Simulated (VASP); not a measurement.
# BeCdF4 (P4/mmm) in VASP: relaxation of cell and atoms with PBE

Aim: the relaxation of cell and atoms of BeCdF4 with PBE.

All numbers are computed with VASP 6.6.1; they aren't measurements. Logs are shortened: lines on timing, memory, paths and dates and some standing lists are left out, and cuts for length are marked.

## Step 1: The cell of the first run

The structure is tetragonal, space group P4/mmm (No. 123). Conventional cell: a = 3.046 Å, b = 3.046 Å, c = 8.377 Å, α = 90.00°, β = 90.00°, γ = 90.00°. Be (site symmetry 4/mmm) has 12 F at 2.15 to 2.76 Å within 2.9 Å. Cd (site symmetry 4/mmm) has 4 F at 2.15 Å within 2.9 Å. F (site symmetry 4/mmm) has 4 Cd at 2.15 Å and 2 F at 2.47 Å within 2.9 Å. F (site symmetry 4mm) has 1 F at 1.72 Å within 2.3 Å. Within 2.3 Å of F (site symmetry 4/mmm) lie 2 F at 1.72 Å and 4 Be at 2.15 Å.

The cell was generated, and may not be a known phase.

## Step 2: Relaxation of cell and atoms, PBE, collinear spin

Contents of INCAR:

```
PREC = Accurate
ENCUT = 600
EDIFF = 1E-6
ISMEAR = 0
SIGMA = 0.1
LREAL = False
LASPH = True
NELM = 150
ALGO = Normal
ISIF = 3
LWAVE = False
LCHARG = False
ISPIN = 2
MAGMOM = 0 0 1 1 1 1
LORBIT = 11
GGA = PE
IBRION = 2
NSW = 90
EDIFFG = -0.04
```

Contents of KPOINTS:

```
regular mesh
0
Gamma
  6 6 2
```

Contents of POSCAR:

```
BeCdF4
1.0
    3.0459997400      0.0000000000      0.0000000000
    0.0000000000      3.0459997400      0.0000000000
    0.0000000000      0.0000000000      8.3770579700
Be Cd F
1 1 4
Direct
    0.5000000000      0.5000000000      0.5000000000
    0.5000000000      0.5000000000      0.0000000000
    0.0000000000      0.0000000000      0.0000000000
    0.0000000000      0.0000000000      0.7052116400
    0.0000000000      0.0000000000      0.2947883600
    0.0000000000      0.0000000000      0.5000000000
```

Potentials or basis: VASP PAW PBE potentials, release 64 (Be, Cd, F).

Run with:

```
$ cat potpaw_PBE.64/Be/POTCAR potpaw_PBE.64/Cd/POTCAR potpaw_PBE.64/F/POTCAR > POTCAR
$ mpirun -np 1 vasp_std > vasp.out
```

OUTCAR:

```text
PREC = Accurate
   ENCUT = 600
   EDIFF = 1E-6
   ISMEAR = 0
   LREAL = False
   LASPH = True
   NELM = 150
   ISIF = 3
   ISPIN = 2
   LORBIT = 11
   GGA = PE
   IBRION = 2
   NSW = 90
   EDIFFG = -0.04

 ion  position               nearest neighbor table
   1  0.500  0.500  0.500-
   2  0.500  0.500  0.000-   3 2.15   3 2.15   3 2.15   3 2.15
   3  0.000  0.000  0.000-   2 2.15   2 2.15   2 2.15   2 2.15
   4  0.000  0.000  0.705-   6 1.72
   5  0.000  0.000  0.295-   6 1.72
   6  0.000  0.000  0.500-   4 1.72   5 1.72

  LATTYP: Found a simple tetragonal cell.
 ALAT       =     3.0459997400
 C/A-ratio  =     2.7501834160

  Lattice vectors:

 A1 = (   3.0459997400,   0.0000000000,   0.0000000000)
 A2 = (   0.0000000000,   3.0459997400,   0.0000000000)
 A3 = (   0.0000000000,   0.0000000000,   8.3770579700)

Analysis of symmetry for initial positions (statically):
=====================================================================
 Subroutine PRICEL returns:
 Original cell was already a primitive cell.

 Routine SETGRP: Setting up the symmetry group for a
 simple tetragonal supercell.

 Subroutine GETGRP returns: Found 16 space group operations
 (whereof 16 operations were pure point group operations)
 out of a pool of 16 trial point group operations.

The static configuration has the point symmetry D_4h.

Analysis of symmetry for dynamics (positions and initial velocities):
=====================================================================
 Subroutine PRICEL returns:
 Original cell was already a primitive cell.

 Routine SETGRP: Setting up the symmetry group for a
 simple tetragonal supercell.

 Subroutine GETGRP returns: Found 16 space group operations
 (whereof 16 operations were pure point group operations)
 out of a pool of 16 trial point group operations.

The dynamic configuration has the point symmetry D_4h.

Analysis of structural, dynamic, and magnetic symmetry:
=====================================================================
 Subroutine PRICEL returns:
 Original cell was already a primitive cell.

 Routine SETGRP: Setting up the symmetry group for a
 simple tetragonal supercell.

 Subroutine GETGRP returns: Found 16 space group operations
 (whereof 16 operations were pure point group operations)
 out of a pool of 16 trial point group operations.

The overall configuration has the point symmetry D_4h.

 Subroutine INISYM returns: Found 16 space group operations
 (whereof 16 operations are pure point group operations),
 and found     1 'primitive' translations

----------------------------------------------------------------------------------------

                                     Primitive cell

  volume of cell :      77.7233

  direct lattice vectors                    reciprocal lattice vectors
     3.045999740  0.000000000  0.000000000     0.328299437  0.000000000  0.000000000
     0.000000000  3.045999740  0.000000000     0.000000000  0.328299437  0.000000000
     0.000000000  0.000000000  8.377057970     0.000000000  0.000000000  0.119373652

  length of vectors
     3.045999740  3.045999740  8.377057970     0.328299437  0.328299437  0.119373652

  position of ions in fractional coordinates (direct lattice)
     0.500000000  0.500000000  0.500000000
     0.500000000  0.500000000  0.000000000
     0.000000000  0.000000000  0.000000000
     0.000000000  0.000000000  0.705211640
     0.000000000  0.000000000  0.294788360
     0.000000000  0.000000000  0.500000000

  ion indices of the primitive-cell ions
   primitive index   ion index
                 1           1
                 2           2
                 3           3
                 4           4
                 5           5
                 6           6

----------------------------------------------------------------------------------------

 KPOINTS: regular mesh

Automatic generation of k-mesh.
[... 28 lines left out ...]
  0.333333  0.166667  0.000000      8.000000
[... 12 lines left out ...]
  0.500000  0.333333  0.500000      4.000000
  0.500000  0.500000  0.500000      1.000000
   k-points           NKPTS =     20   k-points in BZ     NKDIM =     20   number of bands    NBANDS=     27
   number of dos      NEDOS =    301   number of ions     NIONS =      6
   total plane-waves  NPLWV =  40320
   dimension x,y,z NGX =    24 NGY =   24 NGZ =   70
   dimension x,y,z NGXF=    48 NGYF=   48 NGZF=  140
   ions per type =               1   1   4
   NGX,Y,Z   is equivalent  to a cutoff of  13.10, 13.10, 13.89 a.u.
   NGXF,Y,Z  is equivalent  to a cutoff of  26.20, 26.20, 27.78 a.u.
 SYSTEM =  unknown system
   PREC   = accura    normal or accurate (medium, high low for compatibility)
   ISTART =      0    job   : 0-new  1-cont  2-samecut
   ICHARG =      2    charge: 1-file 2-atom 10-const
   ISPIN  =      2    spin polarized calculation?
   LNONCOLLINEAR =      F non collinear calculations
   LSORBIT =      F    spin-orbit coupling
   LASPH  =      T    aspherical Exc in radial PAW
   ENCUT  =  600.0 eV  44.10 Ry    6.64 a.u.   6.08  6.08 16.73*2*pi/ulx,y,z
   NELM   =    150;   NELMIN=  2; NELMDL= -5     # of ELM steps
   EDIFF  = 0.1E-05   stopping-criterion for ELM
   LREAL  =      F    real-space projection
   EDIFFG = -.4E-01   stopping-criterion for IOM
   NSW    =     90    number of steps for IOM
   IBRION =      2    ionic relax: 0-MD 1-quasi-New 2-CG
   NFREE  =      1    steps in history (QN), initial steepest desc. (CG)
   ISIF   =      3    stress and relaxation
   ISYM   =      2    0-nonsym 1-usesym 2-fastsym
   POTIM  = 0.5000    time-step for ionic-motion
   TEBEG  =    0.0;   TEEND  =   0.0 temperature during run
   PSTRESS=    0.0 pullay stress
   NELECT =      42.0000    total number of electrons
   NUPDOWN=      -1.0000    fix difference up-down
   EMIN   =  10.00;   EMAX   =-10.00  energy-range for DOS
   EFERMI =   0.00;   METHOD = LEGACY
   ISMEAR =     0;   SIGMA  =   0.10  broadening in eV -4-tet -1-fermi 0-gaus
   EFERMI_NEDOS =   21; number of points for ismear=-14 and -15
   IALGO  =     38    algorithm
   IMIX   =      4    mixing-type and parameters
     AMIX     =   0.40;   BMIX     =  1.00
     AMIX_MAG =   1.60;   BMIX_MAG =  1.00
  volume/ion in A,a.u.               =      12.95        87.42
  Fermi-wavevector in a.u.,A,eV,Ry     =   1.333442  2.519840 24.192083  1.778068
  Thomas-Fermi vector in A             =   2.462300
   LORBIT       =     11    0 simple, 1 ext, 2 COOP (PROOUT), +10 PAW based schemes
   GGA     = PE    functional components
   LHFCALC =     F    Hartree Fock is set to
   AEXX    =    0.0000 exact exchange contribution
   IVDW    =     0    specifies the selected vdW correction
   LEPSILON=     F    determine dielectric tensor
   LRPA    =     F    only Hartree local field effects (RPA)
 conjugate gradient relaxation of ions
 spin polarized calculation
 Gauss-broadening in eV      SIGMA  =   0.10
  energy-cutoff  :      600.00
  volume of cell :       77.72
 maximum number of plane-waves:      2632
   NGX = 13   NGY = 13   NGZ = 33

--------------------------------------- Ionic step        1  -------------------------------------------

 number of electron      42.0000030 magnetization       0.0936020

 number of electron      42.0000030 magnetization      -0.8200845

 Free energy of the ion-electron system (eV)
  ---------------------------------------------------
  ext. energy  EPLUGINS =         0.00000000
  ---------------------------------------------------
  free energy    TOTEN  =       -15.06253250 eV

  energy without entropy =      -15.05615731  energy(sigma->0) =      -15.05934491

------------------------ aborting loop because EDIFF is reached ----------------------------------------

  FORCE on cell =-STRESS in cart. coord.  units (eV):
  Direction    XX          YY          ZZ          XY          YZ          ZX
  --------------------------------------------------------------------------------------
  -------------------------------------------------------------------------------------
  Total        2.0794750      2.0794750     20.2948923      0.0000000      0.0000000      0.0000000
  in kB       42.8660082     42.8660082    418.3560832      0.0000000      0.0000000      0.0000000
  external PRESSURE =     168.0293665 kB  Pullay stress =       0.0000000 kB
[... 103 lines left out ...]
  FREE ENERGIE OF THE ION-ELECTRON SYSTEM (eV)
  ---------------------------------------------------
  free  energy   TOTEN  =       -17.5647100785 eV

  energy  without entropy=      -17.5519771237  energy(sigma->0) =      -17.55834360

 E-fermi :  -0.1141     XC(G=0):  -9.0562

 val. band max:       -0.1966462038   @ k =   0.5000   0.0000   0.0000
 cond. band min:      -0.0956741226   @ k =   0.0000   0.0000   0.5000
 fundamental gap:      0.1009720812
 Fermi energy:        -0.1141409246

 spin component 1

 k-point     1 :       0.0000    0.0000    0.0000
  band No.  band energies     occupation
      1     -25.5781      1.00000
      2     -24.5845      1.00000
      3     -19.5590      1.00000
      4     -19.4980      1.00000
      5      -9.5205      1.00000
      6      -8.3680      1.00000
[... 1192 lines left out ...]
     26       5.9377      0.00000
     27       8.4490      0.00000

[... ionic steps 4 to 7 ...]

--------------------------------------- Ionic step        8  -------------------------------------------

 number of electron      41.9999995 magnetization       0.0000000

 number of electron      41.9999995 magnetization      -0.0000000
[... 79 lines left out ...]
--------------------------------------- Ionic step       10  -------------------------------------------

 number of electron      41.9999990 magnetization       0.0000000

 Free energy of the ion-electron system (eV)
  ---------------------------------------------------
  ext. energy  EPLUGINS =         0.00000000
  ---------------------------------------------------
  free energy    TOTEN  =       -17.84550558 eV

  energy without entropy =      -17.84056649  energy(sigma->0) =      -17.84303603

 E-fermi :   0.1007     XC(G=0):  -9.2433

 val. band max:        0.0403952705   @ k =   0.5000   0.5000   0.0000
 cond. band min:       0.1895829177   @ k =   0.0000   0.0000   0.5000
 fundamental gap:      0.1491876472
 Fermi energy:         0.1007112581

 spin component 1

 k-point     1 :       0.0000    0.0000    0.0000
  band No.  band energies     occupation
      1     -25.0520      1.00000
      2     -24.5341      1.00000
      3     -19.4317      1.00000
      4     -19.3516      1.00000
      5      -9.0052      1.00000
      6      -7.8185      1.00000
[... 1225 lines left out ...]
  FREE ENERGIE OF THE ION-ELECTRON SYSTEM (eV)
  ---------------------------------------------------
  free  energy   TOTEN  =       -17.8455055783 eV

  energy  without entropy=      -17.8405664915  energy(sigma->0) =      -17.84303603

 reached required accuracy - stopping structural energy minimisation

 total charge

# of ion       s       p       d       tot
------------------------------------------
    1        0.191   0.168   0.000   0.359
    2        0.282   0.215   9.694  10.191
    3        1.754   4.375   0.000   6.129
    4        1.740   4.256   0.000   5.996
    5        1.740   4.256   0.000   5.996
    6        1.746   4.275   0.000   6.021
--------------------------------------------------
tot          7.452  17.544   9.694  34.691

 magnetization (x)

# of ion       s       p       d       tot
------------------------------------------
    1        0.000  -0.000   0.000  -0.000
    2        0.000   0.000  -0.000  -0.000
    3        0.000   0.000   0.000   0.000
    4       -0.000  -0.000   0.000  -0.000
    5       -0.000  -0.000   0.000  -0.000
    6        0.000   0.000   0.000   0.000
--------------------------------------------------
tot          0.000  -0.000  -0.000  -0.000
```

Run time: 7.9 min. Hardware: 1 thread of Oxide Virtual Turin-like, shared host; peak memory 0.24 GiB.

Results:

* Free energy: -17.8455 eV
* Relaxed volume: 13.88 Å³/atom
* Relaxed cell: a = 3.005 Å, b = 3.005 Å, c = 9.218 Å, α = 90.00°, β = 90.00°, γ = 90.00°
* Space group after relaxing (to 0.1 Å): P4/mmm (No. 123)
* Energy gained by relaxing: 463.8 meV/atom
* Ionic steps: 10
* Pressure after relaxing: -0.1 GPa
* Largest force after relaxing: 0.019 eV/Å
* Band gap on the k mesh: zero (filled and empty bands overlap)
* Net moment: 0.00 μB per cell
* Valence electrons inside the program's atomic spheres: Be 0.36; Cd 10.19; F 6.13, 6.00, 6.02 (each value once)

Forces on the atoms (eV/Å):
```
Be   0.000  0.000  0.000
Cd   0.000  0.000  0.000
F    0.000  0.000  0.000
F    0.000  0.000  0.019
F    0.000  0.000 -0.019
F    0.000  0.000  0.000
```

Stress tensor (GPa, compression positive):
```
-0.02  0.00  0.00
 0.00 -0.02  0.00
 0.00  0.00 -0.16
```

The path:
| step | energy change (eV) | largest force (eV/Å) | pressure (GPa) | volume (Å³) |
| --- | --- | --- | --- | --- |
| 1 | 0.0000 | 5.7547 | 16.80 | 77.72 |
| 2 | -2.4889 | 0.6059 | -5.65 | 93.45 |
| 3 | -2.5022 | 0.8064 | -5.00 | 91.87 |
| 4 | -2.6838 | 0.5883 | -1.78 | 86.57 |
| 5 | -2.7085 | 0.4509 | 0.26 | 84.10 |
| 6 | -2.7773 | 0.1668 | 0.74 | 82.39 |
| 7 | -2.7787 | 0.1051 | 0.89 | 82.09 |
| 8 | -2.7824 | 0.0572 | 0.02 | 83.08 |
| 9 | -2.7825 | 0.0486 | -0.13 | 83.24 |
| 10 | -2.7830 | 0.0194 | -0.06 | 83.26 |

Final structure:
```
Be Cd F
1.0
     3.00532    0.00000    0.00000
     0.00000    3.00532    0.00000
     0.00000    0.00000    9.21844
Be Cd F
1 1 4
Direct
  0.50000 0.50000 0.50000
  0.50000 0.50000 0.00000
  0.00000 0.00000 0.00000
  0.00000 0.00000 0.75007
  0.00000 0.00000 0.24993
  0.00000 0.00000 0.50000
```

Levels at points of the mesh, in eV from the Fermi level:
Spin up:
```tsv
k point	band 17	band 18	band 19	band 20	band 21	band 22	band 23	band 24	band 25	band 26
(0.00, 0.00, 0.00)	-0.93	-0.34	-0.29	-0.29	-0.26	-0.26	0.72	3.42	6.11	8.38
(0.50, 0.00, 0.00)	-1.57	-1.15	-0.17	-0.17	-0.14	2.74	3.49	3.98	4.89	5.73
(0.50, 0.50, 0.00)	-1.27	-1.23	-1.23	-0.83	-0.06	2.12	4.01	5.03	6.02	6.02
(0.00, 0.00, 0.50)	-1.63	-0.28	-0.28	-0.27	-0.27	0.09	0.41	3.77	5.57	8.38
(0.50, 0.00, 0.50)	-1.72	-0.65	-0.65	-0.15	-0.15	2.77	3.49	3.98	4.90	5.71
(0.50, 0.50, 0.50)	-1.28	-1.22	-1.22	-0.43	-0.42	2.13	3.91	5.19	6.02	6.02
```
Spin down:
| k point | band 19 | band 20 | band 21 | band 22 | band 23 | band 24 |
| --- | --- | --- | --- | --- | --- | --- |
| (0.00, 0.00, 0.00) | -0.29 | -0.29 | -0.26 | -0.26 | 0.72 | 3.42 |
| (0.50, 0.00, 0.00) | -0.17 | -0.17 | -0.14 | 2.74 | 3.49 | 3.98 |
| (0.50, 0.50, 0.00) | -1.23 | -0.83 | -0.06 | 2.12 | 4.01 | 5.03 |
| (0.00, 0.00, 0.50) | -0.28 | -0.27 | -0.27 | 0.09 | 0.41 | 3.77 |
| (0.50, 0.00, 0.50) | -0.65 | -0.15 | -0.15 | 2.77 | 3.49 | 3.98 |
| (0.50, 0.50, 0.50) | -1.22 | -0.43 | -0.42 | 2.13 | 3.91 | 5.19 |

Caveat: the k points lie up to 0.35 Å⁻¹ apart in the final cell; semilocal functionals underestimate gaps, and a narrow one can read as zero.

The gap in the log of VASP goes by the Fermi energy; the results here count the filled bands.